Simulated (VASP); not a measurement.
# AlSi12N16 (a cell with a defect) in VASP: single point with PBE

Aim: the single point of AlSi12N16 (a cell with a defect) with PBE.

All numbers are computed with VASP 6.6.1; they aren't measurements. Logs are shortened: lines on timing, memory, paths and dates and some standing lists are left out, and cuts for length are marked.

## Step 1: The cell of the first run

The cell holds a defect, 29 atoms: a = 7.663 Å, b = 7.663 Å, c = 5.852 Å, α = 90.00°, β = 90.00°, γ = 120.00°.

## Step 2: Single point, PBE, collinear spin

The input, INCAR:

```
PREC = Accurate
ENCUT = 520
EDIFF = 1E-6
ISMEAR = -1
SIGMA = 0.01
LREAL = F
LASPH = T
NELM = 200
ALGO = Normal
ISIF = 2
LWAVE = F
LCHARG = F
ISPIN = 2
MAGMOM = 0.01 0.02 0 0.01 0 0.01 0.02 0.03 0 0.01 0 0 0 0 0 0.01 0.01 0 0 0.01 0 0 0.02 0 0 0.02 0.01 0 0.07
LORBIT = 11
NUPDOWN = 1.0
GGA = PE
NBANDS = 90
GGA_COMPAT = F
```

The input, KPOINTS:

```
regular mesh
0
Gamma
  1 1 1
```

The input, POSCAR:

```
AlSi12N16
1.0
    7.6633883300      0.0000000000      0.0000000000
   -3.8316941700      6.6366889800      0.0000000000
    0.0000000000      0.0000000000      5.8522780000
Si N Al
12 16 1
Direct
    0.2263857103      0.8254619158      0.3735393295
    0.4166296095      0.2415653355      0.1223908024
    0.8257070526      0.6035316725      0.1261153349
    0.1746953537      0.4070302237      0.3717388340
    0.5905742899      0.7685835535      0.3720441852
    0.7696141344      0.1772855416      0.1211222365
    0.2368073031      0.8226338490      0.8578292077
    0.4094818928      0.2345930335      0.6192697955
    0.8278380339      0.5962462625      0.6217141428
    0.1746131405      0.4035325458      0.8702759848
    0.5893023415      0.7670058090      0.8715264381
    0.7679662703      0.1736121737      0.6210203958
    0.3302848433      0.6690254754      0.3749227224
    0.6731236412      0.3393707324      0.1264328181
    0.9667456254      0.6735616229      0.3746940935
    0.2861836531      0.9687499323      0.1131306476
    0.6375789141      0.6775407155      0.1217606204
    0.3294267561      0.2974632390      0.3700193326
    0.0336736202      0.3392006175      0.1200219812
    0.7063019980      0.0334362512      0.3685747670
    0.3306733029      0.6627420711      0.8649430188
    0.6696199168      0.3357291575      0.6199030531
    0.9689687141      0.6731572044      0.8721496142
    0.2999948954      0.9720155667      0.6175740455
    0.6738131135      0.7089768730      0.6228176447
    0.3422635039      0.3078080058      0.8710011725
    0.0322467464      0.3215933437      0.6223328762
    0.6803006064      0.0314721694      0.8730449921
    0.0142695632     -0.0276026194     -0.0128081749
```

Potentials or basis: VASP PAW PBE potentials, release 64 (Si, N, Al).

On the command line:

```sh
$ cat potpaw_PBE.64/Si/POTCAR potpaw_PBE.64/N/POTCAR potpaw_PBE.64/Al/POTCAR > POTCAR
$ mpirun -np 1 vasp_gam > vasp.out
```

OUTCAR:

```text
PREC = Accurate
   ENCUT = 520
   EDIFF = 1E-6
   ISMEAR = -1
   LREAL = F
   LASPH = T
   NELM = 200
   ISIF = 2
   ISPIN = 2
   LORBIT = 11
   NUPDOWN = 1.0
   GGA = PE

 ion  position               nearest neighbor table
   1  0.226  0.825  0.374-  24 1.73  15 1.73  13 1.74  16 1.80   7 2.84   7 3.02   9 3.03   4 3.03
                             3 3.03   5 3.03   8 3.08   2 3.13
   2  0.417  0.242  0.122-  14 1.72  18 1.74  26 1.74  16 1.81  29 2.83   8 2.91   8 2.94   3 2.97
                             6 2.98  10 3.08   4 3.09   1 3.13
   3  0.826  0.604  0.126-  15 1.73  14 1.76  23 1.76  17 1.79  29 2.58   9 2.90   9 2.95   2 2.97
                             1 3.03   5 3.03  11 3.06   6 3.07
   4  0.175  0.407  0.372-  19 1.75  27 1.75  13 1.75  18 1.76  10 2.92  10 2.93   5 3.00   1 3.03
                             6 3.07   8 3.08  12 3.08   2 3.09
   5  0.591  0.769  0.372-  17 1.74  13 1.74  25 1.75  20 1.76  11 2.92  11 2.93   4 3.00   1 3.03
                             3 3.03  12 3.06   6 3.09   9 3.10
   6  0.770  0.177  0.121-  14 1.73  20 1.74  28 1.75  19 1.77  12 2.93  12 2.93   2 2.98  10 3.07
                             4 3.07   3 3.07  29 3.09   5 3.09  11 3.10
   7  0.237  0.823  0.858-  21 1.70  24 1.72  23 1.78  16 1.79  29 2.60   1 2.84  11 2.94  10 3.00
                             1 3.02   9 3.05   8 3.08
   8  0.409  0.235  0.619-  22 1.74  18 1.74  26 1.74  24 1.75   2 2.91   2 2.94  12 3.01   9 3.01
                            10 3.07   4 3.08   1 3.08   7 3.08
   9  0.828  0.596  0.622-  15 1.72  23 1.74  22 1.74  25 1.78   3 2.90   3 2.95   8 3.01   1 3.03
                            12 3.04   7 3.05  11 3.10   5 3.10
  10  0.175  0.404  0.870-  21 1.73  27 1.73  19 1.74  26 1.77   4 2.92   4 2.93  29 2.97  11 3.00
                             7 3.00   8 3.07   6 3.07  12 3.07   2 3.08
  11  0.589  0.767  0.872-  21 1.73  17 1.73  25 1.74  28 1.78  29 2.90   5 2.92   5 2.93   7 2.94
                            10 3.00   3 3.06  12 3.08   9 3.10   6 3.10
  12  0.768  0.174  0.621-  22 1.75  20 1.75  28 1.76  27 1.76   6 2.93   6 2.93   8 3.01   9 3.04
                             5 3.06  10 3.07  11 3.08   4 3.08
  13  0.330  0.669  0.375-   1 1.74   5 1.74   4 1.75
  14  0.673  0.339  0.126-   2 1.72   6 1.73   3 1.76
  15  0.967  0.674  0.375-   9 1.72   3 1.73   1 1.73
  16  0.286  0.969  0.113-   7 1.79   1 1.80   2 1.81  29 2.22
  17  0.638  0.678  0.122-  11 1.73   5 1.74   3 1.79
  18  0.329  0.297  0.370-   2 1.74   8 1.74   4 1.76
  19  0.034  0.339  0.120-  10 1.74   4 1.75   6 1.77
  20  0.706  0.033  0.369-   6 1.74  12 1.75   5 1.76
  21  0.331  0.663  0.865-   7 1.70  11 1.73  10 1.73
  22  0.670  0.336  0.620-   8 1.74   9 1.74  12 1.75
  23  0.969  0.673  0.872-   9 1.74   3 1.76   7 1.78  29 2.24
  24  0.300  0.972  0.618-   7 1.72   1 1.73   8 1.75
  25  0.674  0.709  0.623-  11 1.74   5 1.75   9 1.78
  26  0.342  0.308  0.871-   2 1.74   8 1.74  10 1.77
  27  0.032  0.322  0.622-  10 1.73   4 1.75  12 1.76
  28  0.680  0.031  0.873-   6 1.75  12 1.76  11 1.78
  29  0.014  0.972  0.987-  16 2.22  23 2.24   3 2.58   7 2.60   2 2.83  11 2.90  10 2.97   6 3.09

  LATTYP: Found a hexagonal cell.
 ALAT       =     7.6633883300
 C/A-ratio  =     0.7636671597

  Lattice vectors:

 A1 = (   7.6633883300,   0.0000000000,   0.0000000000)
 A2 = (  -3.8316941700,   6.6366889800,   0.0000000000)
 A3 = (   0.0000000000,   0.0000000000,   5.8522780000)

Analysis of symmetry for initial positions (statically):
=====================================================================
 Subroutine PRICEL returns:
 Original cell was already a primitive cell.

 Routine SETGRP: Setting up the symmetry group for a
 hexagonal supercell.

 Subroutine GETGRP returns: Found  1 space group operations
 (whereof  1 operations were pure point group operations)
 out of a pool of 24 trial point group operations.

The static configuration has the point symmetry C_1 .

Analysis of symmetry for dynamics (positions and initial velocities):
=====================================================================
 Subroutine PRICEL returns:
 Original cell was already a primitive cell.

 Routine SETGRP: Setting up the symmetry group for a
 hexagonal supercell.

 Subroutine GETGRP returns: Found  1 space group operations
 (whereof  1 operations were pure point group operations)
 out of a pool of 24 trial point group operations.

The dynamic configuration has the point symmetry C_1 .

Analysis of structural, dynamic, and magnetic symmetry:
=====================================================================
[... 130 lines left out ...]
 SYSTEM =  unknown system
   PREC   = accura    normal or accurate (medium, high low for compatibility)
   ISTART =      0    job   : 0-new  1-cont  2-samecut
   ICHARG =      2    charge: 1-file 2-atom 10-const
   ISPIN  =      2    spin polarized calculation?
   LNONCOLLINEAR =      F non collinear calculations
   LSORBIT =      F    spin-orbit coupling
   LASPH  =      T    aspherical Exc in radial PAW
   ENCUT  =  520.0 eV  38.22 Ry    6.18 a.u.  14.25 14.25 10.88*2*pi/ulx,y,z
   NELM   =    200;   NELMIN=  2; NELMDL= -5     # of ELM steps
   EDIFF  = 0.1E-05   stopping-criterion for ELM
   LREAL  =      F    real-space projection
   EDIFFG = 0.1E-04   stopping-criterion for IOM
   NSW    =      0    number of steps for IOM
   IBRION =     -1    ionic relax: 0-MD 1-quasi-New 2-CG
   NFREE  =      0    steps in history (QN), initial steepest desc. (CG)
   ISIF   =      2    stress and relaxation
   ISYM   =      2    0-nonsym 1-usesym 2-fastsym
   POTIM  = 0.5000    time-step for ionic-motion
   TEBEG  =    0.0;   TEEND  =   0.0 temperature during run
   PSTRESS=    0.0 pullay stress
   NELECT =     131.0000    total number of electrons
   NUPDOWN=       1.0000    fix difference up-down
   EMIN   =  10.00;   EMAX   =-10.00  energy-range for DOS
   EFERMI =   0.00;   METHOD = LEGACY
   ISMEAR =    -1;   SIGMA  =   0.01  broadening in eV -4-tet -1-fermi 0-gaus
   EFERMI_NEDOS =   21; number of points for ismear=-14 and -15
   IALGO  =     38    algorithm
   IMIX   =      4    mixing-type and parameters
     AMIX     =   0.40;   BMIX     =  1.00
     AMIX_MAG =   1.60;   BMIX_MAG =  1.00
  volume/ion in A,a.u.               =      10.26        69.26
  Fermi-wavevector in a.u.,A,eV,Ry     =   1.245278  2.353233 21.098777  1.550716
  Thomas-Fermi vector in A             =   2.379507
   LORBIT       =     11    0 simple, 1 ext, 2 COOP (PROOUT), +10 PAW based schemes
   GGA     = PE    functional components
   LHFCALC =     F    Hartree Fock is set to
   AEXX    =    0.0000 exact exchange contribution
   IVDW    =     0    specifies the selected vdW correction
   LEPSILON=     F    determine dielectric tensor
   LRPA    =     F    only Hartree local field effects (RPA)
 spin polarized calculation
  energy-cutoff  :      520.00
  volume of cell :      297.64
 maximum number of plane-waves:      3980
 NGX is ok and might be reduce to    60
   NGX = 29   NGY = 29   NGZ = 21

 number of electron     131.0000000 magnetization       1.0000278

 Free energy of the ion-electron system (eV)
  ---------------------------------------------------
  ext. energy  EPLUGINS =         0.00000000
  ---------------------------------------------------
  free energy    TOTEN  =      -223.38595152 eV

  energy without entropy =     -223.38595152  energy(sigma->0) =     -223.38595152

 E-fermi :   8.8533     XC(G=0): -11.0479

 val. band max:       10.2800107148   @ k =   0.0000   0.0000   0.0000
 cond. band min:      11.0095778856   @ k =   0.0000   0.0000   0.0000
 fundamental gap:      0.7295671708
 Fermi energy:        10.5429881407

 spin component 1

 k-point     1 :       0.0000    0.0000    0.0000
  band No.  band energies     occupation
      1     -10.9951      1.00000
      2      -9.6204      1.00000
      3      -9.5349      1.00000
      4      -8.8655      1.00000
      5      -8.8305      1.00000
      6      -8.7704      1.00000
[... 69 lines left out ...]
     76      12.2929      0.00000
     77      13.2953      0.00000
 Fermi energy:         8.8532777696

 spin component 2

 k-point     1 :       0.0000    0.0000    0.0000
  band No.  band energies     occupation
      1     -10.9617      1.00000
      2      -9.5750      1.00000
      3      -9.5108      1.00000
      4      -8.8571      1.00000
      5      -8.8017      1.00000
      6      -8.7407      1.00000
[... 69 lines left out ...]
     76      12.3629      0.00000
     77      13.3801      0.00000
 [bands above 77 left out]

------------------------ aborting loop because EDIFF is reached ----------------------------------------

  FORCE on cell =-STRESS in cart. coord.  units (eV):
  Direction    XX          YY          ZZ          XY          YZ          ZX
  --------------------------------------------------------------------------------------
  -------------------------------------------------------------------------------------
  Total        3.1939002     -3.7355424     30.0338618      0.8662104     -0.1947936     -0.5506574
  in kB       17.1923278    -20.1079135    161.6681665      4.6626919     -1.0485473     -2.9641134
  external PRESSURE =      52.9175269 kB  Pullay stress =       0.0000000 kB

 VOLUME and BASIS-vectors are now :
 -----------------------------------------------------------------------------
  energy-cutoff  :      520.00
  volume of cell :      297.64
      direct lattice vectors                 reciprocal lattice vectors
     7.663388330  0.000000000  0.000000000     0.130490582  0.075338772  0.000000000
    -3.831694170  6.636688980  0.000000000     0.000000000  0.150677545  0.000000000
     0.000000000  0.000000000  5.852278000     0.000000000  0.000000000  0.170873632

 POSITION                                       TOTAL-FORCE (eV/Angst)
 -----------------------------------------------------------------------------------
     -1.42804      5.47833      2.18606         0.000755     -0.023408      0.006365
      2.26719      1.60319      0.71627        -0.008522      0.002479     -0.018175
      4.01516      4.00545      0.73806        -0.008876     -0.013924     -0.020532
     -0.22086      2.70133      2.17552         0.006675     -0.022898     -0.010215
      1.58082      5.10085      2.17731        -0.003050     -0.003375     -0.007783
      5.21855      1.17659      0.70884         0.010679     -0.006552     -0.007556
[... 21 lines left out ...]
      5.09282      0.20887      5.10930         0.042299     -0.003617     -0.007608
     -3.61658      6.45350      5.77732        -0.028968     -0.062294      0.240863
 -----------------------------------------------------------------------------------
    total drift:                               -0.000092     -0.000424     -0.000441

  FREE ENERGIE OF THE ION-ELECTRON SYSTEM (eV)
  ---------------------------------------------------
  free  energy   TOTEN  =      -223.3859515182 eV

  energy  without entropy=     -223.3859515182  energy(sigma->0) =     -223.38595152

 total charge

# of ion       s       p       d       tot
------------------------------------------
    1        0.666   0.960   0.000   1.626
    2        0.664   0.955   0.000   1.619
    3        0.668   0.962   0.000   1.630
    4        0.662   0.948   0.000   1.610
    5        0.661   0.959   0.000   1.620
    6        0.661   0.958   0.000   1.619
[... 21 lines left out ...]
   28        1.211   2.710   0.000   3.920
   29        0.598   0.251   0.000   0.849
--------------------------------------------------
tot         27.979  55.412   0.000  83.392

 magnetization (x)

# of ion       s       p       d       tot
------------------------------------------
    1        0.011   0.020   0.000   0.031
    2        0.000   0.001   0.000   0.001
    3        0.028   0.046   0.000   0.074
    4        0.004   0.001   0.000   0.005
    5        0.002   0.004   0.000   0.006
    6        0.000   0.000   0.000   0.000
[... 21 lines left out ...]
   28       -0.001  -0.000   0.000  -0.001
   29        0.005   0.066   0.000   0.071
--------------------------------------------------
tot          0.117   0.199   0.000   0.316
```

Wall time 2 min (1 thread of Intel Xeon Platinum 8259CL at 2.50GHz (Skylake/Cascade Lake), shared host); peak memory 0.54 GiB.

Results:

```
Free energy                                           : -223.3860 eV
Pressure                                              : 5.3 GPa
Largest force                                         : 0.250 eV/Å
Net moment                                            : 1.00 μB per cell
Site moments                                          : Si +0.03, +0.00, +0.07, +0.01, +0.02 (each value once); N -0.00, +0.01, +0.02, +0.00, -0.01 (each value once); Al +0.07 μB
Valence electrons inside the program's atomic spheres : Si 1.63, 1.62, 1.61, 1.64 (each value once); N 3.95, 3.96, 3.89, 3.93, 3.94, 3.99, 3.92 (each value once); Al 0.85
```

Forces in eV/Å, atoms in the order of the input:
```
Si   0.001 -0.023  0.006
Si  -0.009  0.002 -0.018
Si  -0.009 -0.014 -0.021
Si   0.007 -0.023 -0.010
Si  -0.003 -0.003 -0.008
Si   0.011 -0.007 -0.008
Si  -0.030  0.011 -0.023
Si  -0.001  0.010  0.001
Si   0.012  0.031  0.001
Si  -0.003 -0.008 -0.007
Si  -0.011 -0.013 -0.007
Si   0.003 -0.005 -0.010
N    0.002 -0.021 -0.002
N    0.005  0.000 -0.016
N   -0.021  0.034 -0.025
N    0.036 -0.003  0.012
N   -0.004  0.006 -0.011
N    0.016 -0.001 -0.010
N   -0.013  0.019 -0.007
N   -0.033 -0.008 -0.010
N   -0.015 -0.004 -0.017
N    0.008  0.023 -0.002
N   -0.038  0.057  0.007
N    0.045  0.015 -0.026
N    0.009  0.010 -0.008
N    0.003  0.012 -0.006
N    0.019 -0.032 -0.009
N    0.042 -0.004 -0.008
Al  -0.029 -0.062  0.241
```

Stress tensor (GPa, compression positive):
```
 1.72  0.47 -0.30
 0.47 -2.01 -0.10
-0.30 -0.10 16.17
```

Caveat: the k points lie up to 1.07 Å⁻¹ apart; the total moment is fixed, so each spin has its own Fermi level.
